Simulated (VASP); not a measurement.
# SnSe2 (P-3m1) in VASP: single point with r2SCAN

Aim: the single point of SnSe2 with r2SCAN.

Program: VASP 6.6.1. These are calculated values, not measurements. Logs are shortened: lines on timing, memory, paths and dates and some standing lists are left out, and cuts for length are marked.

**1. The cell of the first run**

Symmetry: P-3m1, No. 164, trigonal system. The conventional cell has a = 3.826 Å, b = 3.826 Å, c = 6.232 Å, α = 90.00°, β = 90.00°, γ = 120.00°. Sn (site symmetry -3m) has 6 Se at 2.71 Å within 3.6 Å. Within 3.6 Å of Se (site symmetry 3m) lie 3 Sn at 2.71 Å.

**2. Single point, r2SCAN**

POSCAR

```
SnSe2
1.0
    3.8255260000      0.0000000000      0.0000000000
   -1.9127630000      3.3130030000      0.0000000000
    0.0000000000      0.0000000000      6.2315860000
Sn Se
1 2
Direct
    0.0000000000      0.0000000000      0.0000000000
    0.3333330000      0.6666670000      0.2529370000
    0.6666670000      0.3333330000      0.7470630000
```

INCAR.step1

```
ALGO = Normal
EDIFF = 1E-5
ENCUT = 550
GGA = PE
GGA_COMPAT = False
ISMEAR = 0
LASPH = True
LCHARG = False
LREAL = False
LWAVE = True
NBANDS = 20
NELM = 120
PREC = Accurate
SIGMA = 0.01
```

INCAR.step2

```
ALGO = Normal
EDIFF = 1E-6
ENCUT = 550
GGA_COMPAT = False
ISIF = 2
ISMEAR = 0
ISTART = 1
LASPH = True
LCHARG = True
LELF = True
LMIXTAU = True
LREAL = False
LVHAR = True
LWAVE = False
METAGGA = R2SCAN
NBANDS = 20
NELM = 120
PREC = Accurate
SIGMA = 0.01
```

KPOINTS

```
k-points
0
Gamma
  12 12 8
```

Potentials or basis: VASP PAW PBE potentials, release 64 (Sn_d, Se).

Started as:

```sh
> cat potpaw_PBE.64/Sn_d/POTCAR potpaw_PBE.64/Se/POTCAR > POTCAR
> cp INCAR.step1 INCAR
> mpirun -np 1 vasp_std > vasp.out
> cp INCAR.step2 INCAR
> mpirun -np 1 vasp_std > vasp.out
```

OUTCAR:

```text
EDIFF = 1E-6
   ENCUT = 550
   ISIF = 2
   ISMEAR = 0
   ISTART = 1
   LASPH = True
   LREAL = False
   METAGGA = R2SCAN
   NELM = 120
   PREC = Accurate

 ion  position               nearest neighbor table
   1  0.000  0.000  0.000-   2 2.71   3 2.71   3 2.71   2 2.71   3 2.71   2 2.71
   2  0.333  0.667  0.253-   1 2.71   1 2.71   1 2.71
   3  0.667  0.333  0.747-   1 2.71   1 2.71   1 2.71

  LATTYP: Found a hexagonal cell.
 ALAT       =     3.8255260000
 C/A-ratio  =     1.6289488034

  Lattice vectors:

 A1 = (   3.8255260000,   0.0000000000,   0.0000000000)
 A2 = (  -1.9127630000,   3.3130030000,   0.0000000000)
 A3 = (   0.0000000000,   0.0000000000,   6.2315860000)

Analysis of symmetry for initial positions (statically):
=====================================================================
 Subroutine PRICEL returns:
 Original cell was already a primitive cell.

 Routine SETGRP: Setting up the symmetry group for a
 hexagonal supercell.

 Subroutine GETGRP returns: Found 12 space group operations
 (whereof 12 operations were pure point group operations)
 out of a pool of 24 trial point group operations.

The static configuration has the point symmetry D_3d.

Analysis of symmetry for dynamics (positions and initial velocities):
=====================================================================
 Subroutine PRICEL returns:
 Original cell was already a primitive cell.

 Routine SETGRP: Setting up the symmetry group for a
 hexagonal supercell.

 Subroutine GETGRP returns: Found 12 space group operations
 (whereof 12 operations were pure point group operations)
 out of a pool of 24 trial point group operations.

The dynamic configuration has the point symmetry D_3d.

 Subroutine INISYM returns: Found 12 space group operations
 (whereof 12 operations are pure point group operations),
 and found     1 'primitive' translations

----------------------------------------------------------------------------------------

                                     Primitive cell

  volume of cell :      78.9790

  direct lattice vectors                    reciprocal lattice vectors
     3.825526000  0.000000000  0.000000000     0.261401961  0.150920479  0.000000000
    -1.912763000  3.313003000  0.000000000     0.000000000  0.301840958  0.000000000
     0.000000000  0.000000000  6.231586000     0.000000000  0.000000000  0.160472791

  length of vectors
     3.825526000  3.825526261  6.231586000     0.301840979  0.301840958  0.160472791

  position of ions in fractional coordinates (direct lattice)
     0.000000000  0.000000000  0.000000000
     0.333333000  0.666667000  0.252937000
     0.666667000  0.333333000  0.747063000

  ion indices of the primitive-cell ions
   primitive index   ion index
                 1           1
                 2           2
                 3           3

----------------------------------------------------------------------------------------

 KPOINTS: k-points

Automatic generation of k-mesh.
 Grid dimensions read from file:
 generate k-points for:   12   12    8

 Generating k-lattice:

  Cartesian coordinates                     Fractional coordinates (reciprocal lattice)
     0.021783497  0.012576707  0.000000000     0.083333333 -0.000000000  0.000000000
     0.000000000  0.025153413  0.000000000     0.000000000  0.083333333  0.000000000
     0.000000000  0.000000000  0.020059099     0.000000000  0.000000000  0.125000000

  Length of vectors
     0.025153415  0.025153413  0.020059099

  Shift w.r.t. Gamma in fractional coordinates (k-lattice)
     0.000000000  0.000000000  0.000000000

 Subroutine IBZKPT returns following result:
 ===========================================

 Found    131 irreducible k-points:

 Following reciprocal coordinates:
            Coordinates               Weight
  0.000000  0.000000  0.000000      1.000000
  0.083333  0.000000  0.000000      6.000000
  0.166667 -0.000000  0.000000      6.000000
  0.250000  0.000000  0.000000      6.000000
  0.333333  0.000000  0.000000      6.000000
  0.416667  0.000000  0.000000      6.000000
[... 16 lines left out ...]
  0.166667 -0.000000  0.125000      6.000000
  0.000000  0.166667  0.125000      6.000000
 [... further k-points ...]
   k-points           NKPTS =    131   k-points in BZ     NKDIM =    131   number of bands    NBANDS=     20
   number of dos      NEDOS =    301   number of ions     NIONS =      3
   total plane-waves  NPLWV =  43200
   dimension x,y,z NGX =    30 NGY =   30 NGZ =   48
   dimension x,y,z NGXF=    60 NGYF=   60 NGZF=   96
   ions per type =               1   2
   NGX,Y,Z   is equivalent  to a cutoff of  13.04, 13.04, 12.81 a.u.
   NGXF,Y,Z  is equivalent  to a cutoff of  26.07, 26.07, 25.61 a.u.
 SYSTEM =  unknown system
   PREC   = accura    normal or accurate (medium, high low for compatibility)
   ISTART =      1    job   : 0-new  1-cont  2-samecut
   ICHARG =      0    charge: 1-file 2-atom 10-const
   ISPIN  =      1    spin polarized calculation?
   LNONCOLLINEAR =      F non collinear calculations
   LSORBIT =      F    spin-orbit coupling
   LASPH  =      T    aspherical Exc in radial PAW
   ENCUT  =  550.0 eV  40.42 Ry    6.36 a.u.   7.32  7.32 11.92*2*pi/ulx,y,z
   NELM   =    120;   NELMIN=  2; NELMDL=  0     # of ELM steps
   EDIFF  = 0.1E-05   stopping-criterion for ELM
   LREAL  =      F    real-space projection
   EDIFFG = 0.1E-04   stopping-criterion for IOM
   NSW    =      0    number of steps for IOM
   IBRION =     -1    ionic relax: 0-MD 1-quasi-New 2-CG
   NFREE  =      0    steps in history (QN), initial steepest desc. (CG)
   ISIF   =      2    stress and relaxation
   ISYM   =      2    0-nonsym 1-usesym 2-fastsym
   POTIM  = 0.5000    time-step for ionic-motion
   TEBEG  =    0.0;   TEEND  =   0.0 temperature during run
   PSTRESS=    0.0 pullay stress
   NELECT =      26.0000    total number of electrons
   NUPDOWN=      -1.0000    fix difference up-down
   EMIN   =  10.00;   EMAX   =-10.00  energy-range for DOS
   EFERMI =   0.00;   METHOD = LEGACY
   ISMEAR =     0;   SIGMA  =   0.01  broadening in eV -4-tet -1-fermi 0-gaus
   EFERMI_NEDOS =   21; number of points for ismear=-14 and -15
   IALGO  =     38    algorithm
   IMIX   =      4    mixing-type and parameters
     AMIX     =   0.40;   BMIX     =  1.00
     AMIX_MAG =   1.60;   BMIX_MAG =  1.00
  volume/ion in A,a.u.               =      26.33       177.66
  Fermi-wavevector in a.u.,A,eV,Ry     =   1.130391  2.136130 17.385309  1.277784
  Thomas-Fermi vector in A             =   2.267087
   LORBIT       =      0    0 simple, 1 ext, 2 COOP (PROOUT), +10 PAW based schemes
   METAGGA = R2SCAN    functional components
   LHFCALC =     F    Hartree Fock is set to
   AEXX    =    0.0000 exact exchange contribution
   IVDW    =     0    specifies the selected vdW correction
   LEPSILON=     F    determine dielectric tensor
   LRPA    =     F    only Hartree local field effects (RPA)
 non-spin polarized calculation
 Gauss-broadening in eV      SIGMA  =   0.01
  energy-cutoff  :      550.00
  volume of cell :       78.98
 maximum number of plane-waves:      2341
 NGX is ok and might be reduce to    30

 number of electron      25.9999989 magnetization

 Free energy of the ion-electron system (eV)
  ---------------------------------------------------
  ext. energy  EPLUGINS =         0.00000000
  ---------------------------------------------------
  free energy    TOTEN  =       -54.62681341 eV

  energy without entropy =      -54.62681341  energy(sigma->0) =      -54.62681341

 E-fermi :   3.6980     XC(G=0):  -9.9148

 val. band max:        3.6281497904   @ k =   0.0833   0.0833   0.0000
 cond. band min:       4.5923621644   @ k =   0.5000   0.0000   0.3750
 fundamental gap:      0.9642123740
 Fermi energy:         3.6980314465

 k-point     1 :       0.0000    0.0000    0.0000
  band No.  band energies     occupation
      1     -18.2463      2.00000
      2     -18.2463      2.00000
      3     -18.1900      2.00000
      4     -18.1822      2.00000
      5     -18.1822      2.00000
      6     -10.6343      2.00000
[... 12 lines left out ...]
     19      13.2048      0.00000
     20      13.2048      0.00000

 k-point     2 :       0.0833    0.0000    0.0000
  band No.  band energies     occupation
      1     -18.2498      2.00000
      2     -18.2439      2.00000
      3     -18.1882      2.00000
      4     -18.1837      2.00000
      5     -18.1817      2.00000
      6     -10.5641      2.00000
[... 12 lines left out ...]
     19      12.5722      0.00000
     20      13.2998      0.00000

 k-point     3 :       0.1667   -0.0000    0.0000
  band No.  band energies     occupation
      1     -18.2600      2.00000
      2     -18.2381      2.00000
      3     -18.1889      2.00000
      4     -18.1814      2.00000
      5     -18.1797      2.00000
      6     -10.3582      2.00000
[... 12 lines left out ...]
     19      12.4789      0.00000
     20      13.5047      0.00000

 k-point     4 :       0.2500    0.0000    0.0000
  band No.  band energies     occupation
      1     -18.2748      2.00000
      2     -18.2318      2.00000
      3     -18.1940      2.00000
      4     -18.1752      2.00000
      5     -18.1730      2.00000
      6     -10.0333      2.00000
[... 12 lines left out ...]
     19      12.5222      0.00000
     20      13.8567      0.00000

 k-point     5 :       0.3333    0.0000    0.0000
  band No.  band energies     occupation
      1     -18.2902      2.00000
      2     -18.2276      2.00000
      3     -18.1988      2.00000
      4     -18.1686      2.00000
      5     -18.1643      2.00000
      6      -9.6267      2.00000
[... 12 lines left out ...]
     19      13.2708      0.00000
     20      14.0841      0.00000

 k-point     6 :       0.4167    0.0000    0.0000
  band No.  band energies     occupation
      1     -18.3016      2.00000
      2     -18.2257      2.00000
      3     -18.2022      2.00000
      4     -18.1626      2.00000
      5     -18.1579      2.00000
      6      -9.2187      2.00000
[... 12 lines left out ...]
     19      13.9283      0.00000
     20      14.7205      0.00000

 k-point     7 :       0.5000    0.0000    0.0000
  band No.  band energies     occupation
      1     -18.3059      2.00000
      2     -18.2252      2.00000
      3     -18.2034      2.00000
      4     -18.1602      2.00000
      5     -18.1555      2.00000
      6      -9.0051      2.00000
[... 12 lines left out ...]
     19      14.2248      0.00000
     20      14.9579      0.00000
[... 277 lines left out ...]
 k-point    20 :       0.0000    0.0000    0.1250
  band No.  band energies     occupation
      1     -18.2463      2.00000
      2     -18.2463      2.00000
      3     -18.1900      2.00000
      4     -18.1823      2.00000
      5     -18.1823      2.00000
      6     -10.6114      2.00000
[... 12 lines left out ...]
     19      13.0978      0.00000
     20      13.0979      0.00000

 k-point    21 :       0.0833    0.0000    0.1250
  band No.  band energies     occupation
      1     -18.2498      2.00000
      2     -18.2439      2.00000
      3     -18.1882      2.00000
      4     -18.1837      2.00000
      5     -18.1817      2.00000
      6     -10.5414      2.00000
[... 12 lines left out ...]
     19      12.5755      0.00000
     20      13.3424      0.00000

 k-point    22 :       0.0000    0.0833    0.1250
  band No.  band energies     occupation
      1     -18.2498      2.00000
      2     -18.2439      2.00000
      3     -18.1882      2.00000
      4     -18.1837      2.00000
      5     -18.1817      2.00000
      6     -10.5413      2.00000
[... 12 lines left out ...]
     19      12.4443      0.00000
     20      13.0964      0.00000

 k-point    23 :       0.1667   -0.0000    0.1250
  band No.  band energies     occupation
      1     -18.2600      2.00000
      2     -18.2381      2.00000
      3     -18.1889      2.00000
      4     -18.1814      2.00000
      5     -18.1797      2.00000
      6     -10.3361      2.00000
[... 12 lines left out ...]
     19      12.8597      0.00000
     20      13.0859      0.00000

 k-point    24 :       0.0000    0.1667    0.1250
  band No.  band energies     occupation
      1     -18.2600      2.00000
      2     -18.2381      2.00000
      3     -18.1889      2.00000
      4     -18.1813      2.00000
      5     -18.1797      2.00000
      6     -10.3358      2.00000
[... 12 lines left out ...]
     19      12.2788      0.00000
     20      13.2776      0.00000

 [... further k-points ...]

------------------------ aborting loop because EDIFF is reached ----------------------------------------

  FORCE on cell =-STRESS in cart. coord.  units (eV):
  Direction    XX          YY          ZZ          XY          YZ          ZX
  --------------------------------------------------------------------------------------
  -------------------------------------------------------------------------------------
  Total        0.4775850      0.4775851      0.4483812      0.0000000      0.0000000      0.0000000
  in kB        9.6883462      9.6883480      9.0959160      0.0000000      0.0000000      0.0000000
  external PRESSURE =       9.4908700 kB  Pullay stress =       0.0000000 kB

 VOLUME and BASIS-vectors are now :
 -----------------------------------------------------------------------------
  energy-cutoff  :      550.00
  volume of cell :       78.98
      direct lattice vectors                 reciprocal lattice vectors
     3.825526000  0.000000000  0.000000000     0.261401961  0.150920479  0.000000000
    -1.912763000  3.313003000  0.000000000     0.000000000  0.301840958  0.000000000
     0.000000000  0.000000000  6.231586000     0.000000000  0.000000000  0.160472791

 POSITION                                       TOTAL-FORCE (eV/Angst)
 -----------------------------------------------------------------------------------
      0.00000      0.00000      0.00000         0.000000      0.000000      0.000000
     -0.00000      2.20867      1.57620        -0.000000      0.000000     -0.019910
      1.91276      1.10433      4.65539        -0.000000      0.000000      0.019910
 -----------------------------------------------------------------------------------
    total drift:                                0.000000      0.000000      0.000000

  FREE ENERGIE OF THE ION-ELECTRON SYSTEM (eV)
  ---------------------------------------------------
  free  energy   TOTEN  =       -54.6268134097 eV

  energy  without entropy=      -54.6268134097  energy(sigma->0) =      -54.62681341
```

Run time: 21 min. Hardware: 1 thread of Oxide Virtual Turin-like, shared host; peak memory 0.33 GiB.

What came out:

| Property | Result |
| --- | --- |
| Free energy | -54.6268 eV |
| Pressure | 0.9 GPa |
| Largest force | 0.020 eV/Å |
| Band gap on the k mesh | 0.96 eV (least direct gap 1.49 eV) |

Forces on the atoms (eV/Å):
```
Sn   0.000  0.000  0.000
Se   0.000  0.000 -0.020
Se   0.000  0.000  0.020
```

Caveat: the PAW data sets were made with another functional, which shifts forces and pressure a little; spin-orbit coupling is left out, which moves the levels of the heavy elements. A k mesh can miss the band edges.
